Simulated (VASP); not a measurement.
# KCl (F-43m) in VASP: elastic constants with LDA

Aim: the elastic constants of KCl with LDA.

Program: VASP 6.6.1. These are calculated values, not measurements. Logs are shortened: lines on timing, memory, paths and dates and some standing lists are left out, and cuts for length are marked.

**1. The cell of the first run**

The structure is cubic, space group F-43m (No. 216). The conventional cell has a = 6.915 Å, b = 6.915 Å, c = 6.915 Å, α = 90.00°, β = 90.00°, γ = 90.00°. K (site symmetry -43m) has 4 Cl at 2.99 Å within 3.9 Å. Cl (site symmetry -43m) has 4 K at 2.99 Å within 3.9 Å.

**2. Elastic constants, LDA**

INCAR reads:

```
ALGO = Normal
EDIFF = 1E-8
ENCUT = 600
IBRION = 6
ISIF = 3
ISMEAR = 0
LASPH = T
LCHARG = F
LREAL = F
LWAVE = F
NELM = 100
NFREE = 2
NSW = 1
POTIM = 0.015
PREC = Accurate
SIGMA = 0.01
```

KPOINTS reads:

```
k-points
0
Gamma
  6 6 6
```

POSCAR reads:

```
KCl
1.0
    0.0000000000      3.4573000000      3.4573000000
    3.4573000000      0.0000000000      3.4573000000
    3.4573000000      3.4573000000      0.0000000000
K Cl
1 1
Direct
    0.0000000000      0.0000000000      0.0000000000
    0.2500000000      0.2500000000      0.2500000000
```

Potentials or basis: VASP PAW LDA potentials, release 64 (K_sv, Cl).

Command:

```bash
$ cat potpaw_LDA.64/K_sv/POTCAR potpaw_LDA.64/Cl/POTCAR > POTCAR
$ mpirun -np 1 vasp_std > vasp.out
```

OUTCAR:

```text
EDIFF = 1E-8
   ENCUT = 600
   IBRION = 6
   ISIF = 3
   ISMEAR = 0
   LASPH = T
   LREAL = F
   NELM = 100
   NFREE = 2
   NSW = 1
   POTIM = 0.015
   PREC = Accurate

 ion  position               nearest neighbor table
   1  0.000  0.000  0.000-   2 2.99   2 2.99   2 2.99   2 2.99
   2  0.250  0.250  0.250-   1 2.99   1 2.99   1 2.99   1 2.99

  LATTYP: Found a face centered cubic cell.
 ALAT       =     6.9146000000

  Lattice vectors:

 A1 = (   0.0000000000,   3.4573000000,   3.4573000000)
 A2 = (   3.4573000000,   0.0000000000,   3.4573000000)
 A3 = (   3.4573000000,   3.4573000000,   0.0000000000)

Analysis of symmetry for initial positions (statically):
=====================================================================
 Subroutine PRICEL returns:
 Original cell was already a primitive cell.

 Routine SETGRP: Setting up the symmetry group for a
 face centered cubic supercell.

 Subroutine GETGRP returns: Found 24 space group operations
 (whereof 24 operations were pure point group operations)
 out of a pool of 48 trial point group operations.

The static configuration has the point symmetry T_d .

Analysis of symmetry for dynamics (positions and initial velocities):
=====================================================================
 Subroutine PRICEL returns:
 Original cell was already a primitive cell.

 Routine SETGRP: Setting up the symmetry group for a
 face centered cubic supercell.

 Subroutine GETGRP returns: Found 24 space group operations
 (whereof 24 operations were pure point group operations)
 out of a pool of 48 trial point group operations.

The dynamic configuration has the point symmetry T_d .

 Subroutine INISYM returns: Found 24 space group operations
 (whereof 24 operations are pure point group operations),
 and found     1 'primitive' translations

----------------------------------------------------------------------------------------

                                     Primitive cell

  volume of cell :      82.6497

  direct lattice vectors                    reciprocal lattice vectors
     0.000000000  3.457300000  3.457300000    -0.144621525  0.144621525  0.144621525
     3.457300000  0.000000000  3.457300000     0.144621525 -0.144621525  0.144621525
     3.457300000  3.457300000  0.000000000     0.144621525  0.144621525 -0.144621525

  length of vectors
     4.889360549  4.889360549  4.889360549     0.250491830  0.250491830  0.250491830

  position of ions in fractional coordinates (direct lattice)
     0.000000000  0.000000000  0.000000000
     0.250000000  0.250000000  0.250000000

  ion indices of the primitive-cell ions
   primitive index   ion index
                 1           1
                 2           2

----------------------------------------------------------------------------------------

 KPOINTS: k-points

Automatic generation of k-mesh.
 Grid dimensions read from file:
 generate k-points for:    6    6    6

 Generating k-lattice:

  Cartesian coordinates                     Fractional coordinates (reciprocal lattice)
    -0.024103588  0.024103588  0.024103588     0.166666667  0.000000000  0.000000000
     0.024103588 -0.024103588  0.024103588     0.000000000  0.166666667  0.000000000
     0.024103588  0.024103588 -0.024103588     0.000000000  0.000000000  0.166666667

[... 97 lines left out ...]

------------------------ aborting loop because EDIFF is reached ----------------------------------------

  FORCE on cell =-STRESS in cart. coord.  units (eV):
  Direction    XX          YY          ZZ          XY          YZ          ZX
  --------------------------------------------------------------------------------------
  -------------------------------------------------------------------------------------
  Total       -0.3678005     -0.3678005     -0.3678005      0.0000000      0.0000000     -0.0000000
  in kB       -7.1298716     -7.1298716     -7.1298716      0.0000000      0.0000000     -0.0000000
  external PRESSURE =      -7.1298716 kB  Pullay stress =       0.0000000 kB
[... 89 lines left out ...]
  FREE ENERGIE OF THE ION-ELECTRON SYSTEM (eV)
  ---------------------------------------------------
  free  energy   TOTEN  =        -7.0744416396 eV

  energy  without entropy=       -7.0744416396  energy(sigma->0) =       -7.07444164

[... ionic steps 4 to 14 ...]

--------------------------------------- Ionic step       15  -------------------------------------------

 number of electron      16.0000002 magnetization

------------------------ aborting loop because EDIFF is reached ----------------------------------------
[... 67 lines left out ...]
--------------------------------------- Ionic step       17  -------------------------------------------

 number of electron      16.0000001 magnetization

 Free energy of the ion-electron system (eV)
  ---------------------------------------------------
  ext. energy  EPLUGINS =         0.00000000
  ---------------------------------------------------
  free energy    TOTEN  =        -7.06949443 eV

  energy without entropy =       -7.06949443  energy(sigma->0) =       -7.06949443

 E-fermi :  -3.2121     XC(G=0):  -6.7725

 val. band max:       -3.3393816263   @ k =   0.0000   0.5000   0.5000
 cond. band min:       1.1961026899   @ k =   0.0000   0.0000   0.0000
 fundamental gap:      4.5354843162
 Fermi energy:        -3.2121405888

 k-point     1 :       0.0000    0.0000    0.0000
  band No.  band energies     occupation
      1     -30.1152      2.00000
      2     -14.9996      2.00000
      3     -13.8570      2.00000
      4     -13.8564      2.00000
      5     -13.8561      2.00000
      6      -3.4021      2.00000
      7      -3.3998      2.00000
      8      -3.3973      2.00000
      9       1.1961      0.00000
     10       5.8866      0.00000
     11       5.8869      0.00000
     12       6.9637      0.00000
[... 331 lines left out ...]
 k-point    24 :       0.0000    0.5000    0.1667
  band No.  band energies     occupation
      1     -30.1107      2.00000
      2     -15.2177      2.00000
      3     -13.8875      2.00000
      4     -13.8755      2.00000
      5     -13.5959      2.00000
      6      -3.6966      2.00000
      7      -3.4239      2.00000
      8      -3.3570      2.00000
      9       3.4920      0.00000
     10       4.1806      0.00000
     11       5.3678      0.00000
     12       5.6968      0.00000

 [... further k-points ...]
[... 5 lines left out ...]
  --------------------------------------------------------------------------------------
  -------------------------------------------------------------------------------------
  Total       -0.3672293     -0.3665746     -0.3665746      0.0000000      0.0360244      0.0000000
  in kB       -7.1187984     -7.1061073     -7.1061073      0.0000000      0.6983393      0.0000000
  external PRESSURE =      -7.1103377 kB  Pullay stress =       0.0000000 kB
[... 17 lines left out ...]
  FREE ENERGIE OF THE ION-ELECTRON SYSTEM (eV)
  ---------------------------------------------------
  free  energy   TOTEN  =        -7.0694944342 eV

  energy  without entropy=       -7.0694944342  energy(sigma->0) =       -7.06949443

 INTERNAL STRAIN TENSORS FROM STRAINED CELLS
 ============================================

 INTERNAL STRAIN TENSOR FOR ION    1 for displacements in x,y,z  (eV/Angst):
          X           Y           Z          XY          YZ          ZX
  --------------------------------------------------------------------------------
  x    -0.00000    -0.00000    -0.00000     0.00000     2.39316    -0.00000
  y    -0.00000     0.00000    -0.00000     0.00000     0.00000     2.39385
  z    -0.00000    -0.00000     0.00000     2.39288     0.00000    -0.00000

 INTERNAL STRAIN TENSORS FROM DISPLACED ATOMS
 ============================================

 INTERNAL STRAIN TENSOR FOR ION    1 for displacements in x,y,z  (eV/Angst):
          X           Y           Z          XY          YZ          ZX
  --------------------------------------------------------------------------------
  x     0.00000     0.00000     0.00000     0.00000     2.39545     0.00000
  y    -0.00000     0.00000    -0.00000     0.00000     0.00000     2.39545
  z     0.00000     0.00000     0.00000     2.39545     0.00000     0.00000

 INTERNAL STRAIN TENSOR FOR ION    2 for displacements in x,y,z  (eV/Angst):
          X           Y           Z          XY          YZ          ZX
  --------------------------------------------------------------------------------
  x     0.00000     0.00000     0.00000     0.00000    -2.40078     0.00000
  y     0.00000     0.00000     0.00000     0.00000     0.00000    -2.40078
  z     0.00000     0.00000     0.00000    -2.40078     0.00000     0.00000

 Eigenvectors and eigenvalues of the dynamical matrix
 ----------------------------------------------------

   1 f  =    4.610041 THz    28.965741 2PiTHz  153.774409 cm-1    19.065588 meV
             X         Y         Z           dx          dy          dz
      0.000000  0.000000  0.000000     0.000000    0.688700    0.000000
      1.728650  1.728650  1.728650     0.000000   -0.725046    0.000000
[... 21 lines left out ...]
   6 f/i=    0.005751 THz     0.036137 2PiTHz    0.191843 cm-1     0.023785 meV
             X         Y         Z           dx          dy          dz
      0.000000  0.000000  0.000000     0.000000    0.000000    0.725046
      1.728650  1.728650  1.728650     0.000000    0.000000    0.688700

--------------------------------------------------------------------------------------------------------

 ELASTIC MODULI CONTR FROM IONIC RELAXATION (kBar)
 Direction    XX          YY          ZZ          XY          YZ          ZX
 --------------------------------------------------------------------------------
 XX          -0.0000     -0.0000     -0.0000     -0.0000      0.0000      0.0000
 YY          -0.0000     -0.0000     -0.0000     -0.0000     -0.0000      0.0000
 ZZ          -0.0000     -0.0000     -0.0000     -0.0000     -0.0000      0.0000
 XY          -0.0000     -0.0000     -0.0000    -68.9604      0.0000      0.0000
 YZ           0.0000     -0.0000     -0.0000      0.0000    -68.9604     -0.0000
 ZX           0.0000      0.0000      0.0000      0.0000     -0.0000    -68.9604
 --------------------------------------------------------------------------------

 TOTAL ELASTIC MODULI (kBar)
 Direction    XX          YY          ZZ          XY          YZ          ZX
 --------------------------------------------------------------------------------
 XX         135.6739    118.2115    118.2115      0.0000      0.0000      0.0000
 YY         118.2115    135.6739    118.2115      0.0000      0.0000      0.0000
 ZZ         118.2115    118.2115    135.6739     -0.0000     -0.0000      0.0000
 XY           0.0000      0.0000     -0.0000     37.1730      0.0000      0.0000
 YZ           0.0000      0.0000     -0.0000      0.0000     37.1730     -0.0000
 ZX           0.0000      0.0000      0.0000      0.0000     -0.0000     37.1730
 --------------------------------------------------------------------------------
```

Run time: 22 min. Hardware: 1 thread of Intel Xeon 8259CL, shared host; peak memory 0.3 GiB.

Results:

* Elastic constants C11, C12, C44: 13, 11, 4 GPa
* Voigt bulk modulus: 12 GPa
* Highest phonon frequency at Γ, LO-TO splitting left out: 154 cm⁻¹

Phonon frequencies in cm⁻¹ (negative: imaginary):
| q point | frequencies |
| --- | --- |
| (0.000, 0.000, 0.000) | 0 0 0 154 154 154 |

Elastic tensor in Voigt notation (GPa, in the Cartesian axes of the cell as first typed):
```
13 11 11  0  0  0
11 13 11  0  0  0
11 11 13  0  0  0
 0  0  0  4  0  0
 0  0  0  0  4  0
 0  0  0  0  0  4
```

Clamped-ion elastic tensor (GPa):
```
13 11 11  0  0  0
11 13 11  0  0  0
11 11 13  0  0  0
 0  0  0 11  0  0
 0  0  0  0 11  0
 0  0  0  0  0 11
```

Note on the elastic constants: the cell is under a tension of 0.71 GPa (a pressure of −0.71 GPa), the mean of the first three numbers on OUTCAR's first "in kB" line. With IBRION = 6, VASP's tables follow a convention in which the nine constants of the upper-left block (C11, C12, …, C33) lack the cell's pressure, while stability, moduli and sound speeds follow from the slopes of stress against strain, which include it. So 0.71 GPa was taken from those nine, and the others, such as C44, are unchanged. That makes C11 13 GPa in place of 14. The table in the OUTCAR excerpt is as VASP printed it.
